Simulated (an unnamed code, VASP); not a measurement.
**Si in VASP and in the unnamed code**

```xyz
4
Lattice="-3.3254 3.3254 1.9224 3.3254 -3.3254 1.9224 3.3254 3.3254 -1.9224" Properties=species:S:1:pos:R:3 pbc="T T T"
Si    1.1892    1.1892    0.0000
Si    2.1363    2.1363    1.9224
Si    2.1363   -2.1363    1.9224
Si   -2.1363    2.1363    1.9224
```

Alike in both runs: task relaxation of cell and atoms; functional PBEsol; k mesh 10 × 10 × 10; occupations gaussian, width 0.01 eV; no spin polarisation.

```csv
,VASP,unnamed code
version,VASP 6.6.1,unnamed code
potentials or method,"VASP PAW PBE potentials, release 64 (Si)","scalar-relativistic, plane waves, PAW"
plane-wave cutoff (eV),600,420
valence electrons in the cell,16,16
```

The unnamed code gave:

```
gap on the k mesh at the Fermi level, each at its own relaxed structure (eV)  : 0.24
relaxed volume (Å³/atom)                                                      : 21.18
relaxed length of the cell vector where the two differ most in proportion (Å) : 5.075
```

Q: Estimate VASP's values.

A: gap on the k mesh at the Fermi level, each at its own relaxed structure (eV): 0.23; relaxed volume (Å³/atom): 21.20; relaxed length of the cell vector where the two differ most in proportion (Å): 5.076.

VASP's potentials were made for PBE, not for PBEsol.
